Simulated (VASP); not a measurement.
# Ba2TeMoO6 (P-1) in VASP: single point with PBE

Aim: the single point of Ba2TeMoO6 with PBE.

All numbers are computed with VASP 6.6.1; they aren't measurements. Logs are shortened: lines on timing, memory, paths and dates and some standing lists are left out, and cuts for length are marked.

## (1) The cell of the first run

The typed cell holds 10 atoms: a = 6.345 Å, b = 6.949 Å, c = 5.650 Å, α = 113.99°, β = 63.57°, γ = 73.09°.

## (2) Single point, PBE

Contents of INCAR:

```
  PREC = Accurate
  ENCUT = 600
  EDIFF = 1E-6
  ISMEAR = -1
  SIGMA = 0.1
  LREAL = False
  LASPH = True
  NELM = 120
  ALGO = Normal
  ISIF = 2
  LWAVE = False
  LCHARG = False
  GGA = PE
  NBANDS = 49
  GGA_COMPAT = False
```

Contents of KPOINTS:

```
regular mesh
0
Gamma
  4 4 4
```

Contents of POSCAR:

```
Ba2TeMoO6
1.0
    0.9715817646      6.2644733063     -0.2575867267
    6.8782319421      0.9726311187     -0.1781507000
   -2.8233343433      2.8206603878     -3.9993348829
O Te Mo Ba
6 1 1 2
Direct
    0.1942812891      0.6742575796      0.4830571714
    0.8057187109      0.3257424204      0.5169428286
    0.1941486695      0.6743274320     -0.0029237370
    0.8058513305      0.3256725680      1.0029237370
    0.4492648071      0.2322935089      0.8914871501
    0.5507351929      0.7677064911      0.1085128499
    0.0000000000      0.0000000000      0.0000000000
    0.5000000000      0.5000000000      0.0000000000
    0.7485242068      0.7237339445      0.4876040468
    0.2514757932      0.2762660555      0.5123959532
```

Potentials or basis: VASP PAW PBE potentials, release 64 (O, Te, Mo_sv, Ba_sv).

Started as:

```
$ cat potpaw_PBE.64/O/POTCAR potpaw_PBE.64/Te/POTCAR potpaw_PBE.64/Mo_sv/POTCAR potpaw_PBE.64/Ba_sv/POTCAR > POTCAR
$ mpirun -np 1 vasp_std > vasp.out
```

OUTCAR:

```text
PREC = Accurate
   ENCUT = 600
   EDIFF = 1E-6
   ISMEAR = -1
   LREAL = False
   LASPH = True
   NELM = 120
   ISIF = 2
   GGA = PE

 ion  position               nearest neighbor table
   1  0.194  0.674  0.483-   8 1.98   7 2.23   9 2.73  10 2.77
   2  0.806  0.326  0.517-   8 1.98   7 2.23  10 2.73   9 2.77
   3  0.194  0.674  0.997-   8 1.98   7 2.23   9 2.73  10 2.77
   4  0.806  0.326  0.003-   8 1.98   7 2.23  10 2.73   9 2.77
   5  0.449  0.232  0.891-   8 1.88   9 2.64  10 2.99  10 2.99   9 3.36
   6  0.551  0.768  0.109-   8 1.88  10 2.64   9 2.99   9 2.99  10 3.36
   7  0.000  0.000  0.000-   3 2.23   4 2.23   2 2.23   1 2.23   9 3.54  10 3.54  10 3.95   9 3.95
                            10 4.00   9 4.00   9 4.00  10 4.00
   8  0.500  0.500  0.000-   5 1.88   6 1.88   1 1.98   2 1.98   3 1.98   4 1.98  10 3.64   9 3.64
                            10 3.78   9 3.78   9 3.78  10 3.78
   9  0.749  0.724  0.488-   5 2.64   3 2.73   1 2.73   2 2.77   4 2.77   6 2.99   6 2.99   5 3.36
                             7 3.54   8 3.64   8 3.78   8 3.78  10 3.85  10 3.85   7 3.95   7 4.00
  10  0.251  0.276  0.512-   6 2.64   4 2.73   2 2.73   1 2.77   3 2.77   5 2.99   5 2.99   6 3.36
                             7 3.54   8 3.64   8 3.78   8 3.78   9 3.85   9 3.85   7 3.95   7 4.00

  LATTYP: Found a triclinic cell.
 ALAT       =     9.7053785300
 B/A-ratio  =     0.5734855797
 C/A-ratio  =     0.5821470665
 COS(alpha) =     0.0000442691
 COS(beta)  =     0.2911715671
 COS(gamma) =     0.7859406959

  Lattice vectors:

 A1 = (   0.7116002737,   5.9149947183,   7.6616470124)
 A2 = (  -3.0833158342,   2.4711817998,   3.9198988562)
 A3 = (   2.8233343433,  -2.8206603878,   3.9993348829)

Analysis of symmetry for initial positions (statically):
=====================================================================
 Subroutine PRICEL returns:
 Original cell was already a primitive cell.

 Routine SETGRP: Setting up the symmetry group for a
 triclinic supercell.

 Subroutine GETGRP returns: Found  2 space group operations
 (whereof  2 operations were pure point group operations)
 out of a pool of  2 trial point group operations.

The static configuration has the point symmetry S_2 .

Analysis of symmetry for dynamics (positions and initial velocities):
=====================================================================
 Subroutine PRICEL returns:
 Original cell was already a primitive cell.

 Routine SETGRP: Setting up the symmetry group for a
 triclinic supercell.

 Subroutine GETGRP returns: Found  2 space group operations
 (whereof  2 operations were pure point group operations)
 out of a pool of  2 trial point group operations.

The dynamic configuration has the point symmetry S_2 .

 Subroutine INISYM returns: Found  2 space group operations
 (whereof  2 operations are pure point group operations),
 and found     1 'primitive' translations

----------------------------------------------------------------------------------------

                                     Primitive cell

  volume of cell :     166.4803

  direct lattice vectors                    reciprocal lattice vectors
     0.971581765  6.264473306 -0.257586727    -0.020347002  0.168256136  0.133032072
     6.878231942  0.972631119 -0.178150700     0.146126370 -0.027708590 -0.122700433
    -2.823334343  2.820660388 -3.999334883    -0.005198714 -0.009602657 -0.253144125

  length of vectors
     6.344599897  6.948944065  5.649957641     0.215456863  0.192810991  0.253379529

  position of ions in fractional coordinates (direct lattice)
     0.194281289  0.674257580  0.483057171
     0.805718711  0.325742420  0.516942829
     0.194148670  0.674327432  0.997076263
     0.805851330  0.325672568  0.002923737
     0.449264807  0.232293509  0.891487150
     0.550735193  0.767706491  0.108512850
     0.000000000  0.000000000  0.000000000
     0.500000000  0.500000000  0.000000000
     0.748524207  0.723733944  0.487604047
     0.251475793  0.276266056  0.512395953

  ion indices of the primitive-cell ions
   primitive index   ion index
                 1           1
                 2           2
                 3           3
                 4           4
                 5           5
                 6           6
                 7           7
                 8           8
                 9           9
                10          10

----------------------------------------------------------------------------------------

 KPOINTS: regular mesh

Automatic generation of k-mesh.
 Grid dimensions read from file:
 generate k-points for:    4    4    4

 Generating k-lattice:

  Cartesian coordinates                     Fractional coordinates (reciprocal lattice)
    -0.005086750  0.042064034  0.033258018     0.250000000 -0.000000000 -0.000000000
     0.036531593 -0.006927147 -0.030675108    -0.000000000  0.250000000  0.000000000
    -0.001299678 -0.002400664 -0.063286031     0.000000000  0.000000000  0.250000000

  Length of vectors
     0.053864216  0.048202748  0.063344882

  Shift w.r.t. Gamma in fractional coordinates (k-lattice)
     0.000000000  0.000000000  0.000000000

 Subroutine IBZKPT returns following result:
 ===========================================

 Found     36 irreducible k-points:

 Following reciprocal coordinates:
            Coordinates               Weight
  0.000000  0.000000  0.000000      1.000000
  0.250000  0.000000 -0.000000      2.000000
  0.500000  0.000000 -0.000000      1.000000
  0.000000  0.250000  0.000000      2.000000
  0.250000  0.250000  0.000000      2.000000
  0.500000  0.250000  0.000000      2.000000
[... 16 lines left out ...]
 -0.000000 -0.250000  0.250000      2.000000
  0.250000 -0.250000  0.250000      2.000000
 [... further k-points ...]
   k-points           NKPTS =     36   k-points in BZ     NKDIM =     36   number of bands    NBANDS=     49
   number of dos      NEDOS =    301   number of ions     NIONS =     10
   total plane-waves  NPLWV = 145152
   dimension x,y,z NGX =    54 NGY =   56 NGZ =   48
   dimension x,y,z NGXF=   108 NGYF=  112 NGZF=   96
   ions per type =               6   1   1   2
   NGX,Y,Z   is equivalent  to a cutoff of  14.15, 13.40, 14.12 a.u.
   NGXF,Y,Z  is equivalent  to a cutoff of  28.30, 26.79, 28.25 a.u.
 SYSTEM =  unknown system
   PREC   = accura    normal or accurate (medium, high low for compatibility)
   ISTART =      0    job   : 0-new  1-cont  2-samecut
   ICHARG =      2    charge: 1-file 2-atom 10-const
   ISPIN  =      1    spin polarized calculation?
   LNONCOLLINEAR =      F non collinear calculations
   LSORBIT =      F    spin-orbit coupling
   LASPH  =      T    aspherical Exc in radial PAW
   ENCUT  =  600.0 eV  44.10 Ry    6.64 a.u.  12.67 13.88 11.28*2*pi/ulx,y,z
   NELM   =    120;   NELMIN=  2; NELMDL= -5     # of ELM steps
   EDIFF  = 0.1E-05   stopping-criterion for ELM
   LREAL  =      F    real-space projection
   EDIFFG = 0.1E-04   stopping-criterion for IOM
   NSW    =      0    number of steps for IOM
   IBRION =     -1    ionic relax: 0-MD 1-quasi-New 2-CG
   NFREE  =      0    steps in history (QN), initial steepest desc. (CG)
   ISIF   =      2    stress and relaxation
   ISYM   =      2    0-nonsym 1-usesym 2-fastsym
   POTIM  = 0.5000    time-step for ionic-motion
   TEBEG  =    0.0;   TEEND  =   0.0 temperature during run
   PSTRESS=    0.0 pullay stress
   NELECT =      76.0000    total number of electrons
   NUPDOWN=      -1.0000    fix difference up-down
   EMIN   =  10.00;   EMAX   =-10.00  energy-range for DOS
   EFERMI =   0.00;   METHOD = LEGACY
   ISMEAR =    -1;   SIGMA  =   0.10  broadening in eV -4-tet -1-fermi 0-gaus
   EFERMI_NEDOS =   21; number of points for ismear=-14 and -15
   IALGO  =     38    algorithm
   IMIX   =      4    mixing-type and parameters
     AMIX     =   0.40;   BMIX     =  1.00
     AMIX_MAG =   1.60;   BMIX_MAG =  1.00
  volume/ion in A,a.u.               =      16.65       112.35
  Fermi-wavevector in a.u.,A,eV,Ry     =   1.260545  2.382085 21.619305  1.588974
  Thomas-Fermi vector in A             =   2.394049
   LORBIT       =      0    0 simple, 1 ext, 2 COOP (PROOUT), +10 PAW based schemes
   GGA     = PE    functional components
   LHFCALC =     F    Hartree Fock is set to
   AEXX    =    0.0000 exact exchange contribution
   IVDW    =     0    specifies the selected vdW correction
   LEPSILON=     F    determine dielectric tensor
   LRPA    =     F    only Hartree local field effects (RPA)
 non-spin polarized calculation
  energy-cutoff  :      600.00
  volume of cell :      166.48
 maximum number of plane-waves:      5574
 NGX is ok and might be reduce to    54

 number of electron      76.0000003 magnetization

 Free energy of the ion-electron system (eV)
  ---------------------------------------------------
  ext. energy  EPLUGINS =         0.00000000
  ---------------------------------------------------
  free energy    TOTEN  =       -68.73527116 eV

  energy without entropy =      -68.73257411  energy(sigma->0) =      -68.73392263

 E-fermi :   4.6212     XC(G=0): -10.0870

 val. band max:        4.3146174360   @ k =   0.5000   0.5000   0.0000
 cond. band min:       5.0430241336   @ k =   0.5000   0.0000  -0.0000
 fundamental gap:      0.7284066977
 Fermi energy:         4.6212142994

 k-point     1 :       0.0000    0.0000    0.0000
  band No.  band energies     occupation
      1     -58.5919      2.00000
      2     -32.7253      2.00000
      3     -32.6708      2.00000
      4     -32.6693      2.00000
      5     -22.3914      2.00000
      6     -22.2326      2.00000
[... 41 lines left out ...]
     48       9.5825      0.00000
     49      10.1055      0.00000
[... 1194 lines left out ...]
     48      10.0467      0.00000
     49      10.2034      0.00000

 [... further k-points ...]

------------------------ aborting loop because EDIFF is reached ----------------------------------------

  FORCE on cell =-STRESS in cart. coord.  units (eV):
  Direction    XX          YY          ZZ          XY          YZ          ZX
  --------------------------------------------------------------------------------------
  -------------------------------------------------------------------------------------
  Total        0.8778576      0.7998913      0.6570623      0.1802434      0.0295648     -0.0828135
  in kB        8.4483480      7.6980142      6.3234524      1.7346313      0.2845260     -0.7969829
  external PRESSURE =       7.4899382 kB  Pullay stress =       0.0000000 kB

 VOLUME and BASIS-vectors are now :
 -----------------------------------------------------------------------------
  energy-cutoff  :      600.00
  volume of cell :      166.48
      direct lattice vectors                 reciprocal lattice vectors
     0.971581765  6.264473306 -0.257586727    -0.020347002  0.168256136  0.133032072
     6.878231942  0.972631119 -0.178150700     0.146126370 -0.027708590 -0.122700433
    -2.823334343  2.820660388 -3.999334883    -0.005198714 -0.009602657 -0.253144125

 POSITION                                       TOTAL-FORCE (eV/Angst)
 -----------------------------------------------------------------------------------
      3.46263      3.23541     -2.10207         0.055170      0.059011     -0.063613
      1.56385      6.82235     -2.33300        -0.055170     -0.059011      0.063613
      2.01173      4.68452     -4.15778         0.102303      0.012261      0.003104
      3.01475      5.37324     -0.27729        -0.102303     -0.012261     -0.003104
     -0.48270      5.55493     -3.72246         0.025397     -0.028444     -0.038098
      5.50918      4.50284     -0.71261        -0.025397      0.028444      0.038098
      0.00000      0.00000      0.00000         0.000000     -0.000000      0.000000
      3.92491      3.61855     -0.21787         0.000000      0.000000      0.000000
      4.32859      6.76840     -2.27184        -0.019829     -0.043752     -0.016948
      0.69789      3.28936     -2.16324         0.019829      0.043752      0.016948
 -----------------------------------------------------------------------------------
    total drift:                                0.000000     -0.000000      0.000000

  FREE ENERGIE OF THE ION-ELECTRON SYSTEM (eV)
  ---------------------------------------------------
  free  energy   TOTEN  =       -68.7352711597 eV

  energy  without entropy=      -68.7325741082  energy(sigma->0) =      -68.73392263
```

Run time: 18 min. Hardware: 1 thread of Intel Xeon (Emerald Rapids), shared host; peak memory 0.6 GiB.

What came out:

| Quantity | Value |
| --- | --- |
| Free energy | -68.7353 eV |
| Pressure | 0.7 GPa |
| Largest force | 0.103 eV/Å |
| Band gap on the k mesh | 0.73 eV (least direct gap 0.84 eV) |

Forces in eV/Å, atoms in the order of the input:
```
O    0.055  0.059 -0.064
O   -0.055 -0.059  0.064
O    0.102  0.012  0.003
O   -0.102 -0.012 -0.003
O    0.025 -0.028 -0.038
O   -0.025  0.028  0.038
Te   0.000  0.000  0.000
Mo   0.000  0.000  0.000
Ba  -0.020 -0.044 -0.017
Ba   0.020  0.044  0.017
```

Stress tensor (GPa, compression positive):
```
 0.84  0.17 -0.08
 0.17  0.77  0.03
-0.08  0.03  0.63
```

Levels at points of the mesh, in eV from the valence-band top:
| k point | band 34 | band 35 | band 36 | band 37 | band 38 | band 39 | band 40 | band 41 | band 42 | band 43 |
| --- | --- | --- | --- | --- | --- | --- | --- | --- | --- | --- |
| (0.00, 0.00, 0.00) | -2.03 | -2.02 | -1.79 | -1.31 | -0.51 | 0.97 | 1.56 | 1.68 | 2.77 | 3.77 |
| (0.50, 0.00, 0.00) | -2.20 | -2.02 | -1.72 | -1.29 | -0.82 | 0.73 | 0.85 | 1.54 | 2.87 | 3.75 |
| (0.00, 0.50, 0.00) | -2.09 | -1.92 | -1.90 | -1.33 | -1.06 | 1.05 | 1.13 | 1.51 | 2.71 | 3.15 |
| (0.50, 0.50, 0.00) | -2.07 | -1.91 | -1.59 | -1.38 | 0.00 | 0.84 | 1.67 | 1.78 | 3.23 | 3.86 |
| (0.00, 0.00, 0.50) | -2.36 | -2.05 | -2.04 | -1.41 | -0.36 | 1.23 | 1.41 | 1.77 | 2.99 | 4.14 |
| (0.50, 0.00, 0.50) | -2.22 | -2.06 | -1.97 | -1.16 | -0.87 | 0.90 | 1.41 | 1.48 | 2.64 | 2.98 |
| (0.00, 0.50, 0.50) | -2.22 | -2.06 | -1.97 | -1.16 | -0.87 | 0.90 | 1.41 | 1.48 | 2.64 | 2.98 |
| (0.50, 0.50, 0.50) | -2.36 | -2.05 | -2.04 | -1.41 | -0.36 | 1.23 | 1.41 | 1.77 | 2.99 | 4.13 |

Caveat: spin-orbit coupling is left out, which moves the levels of the heavy elements.
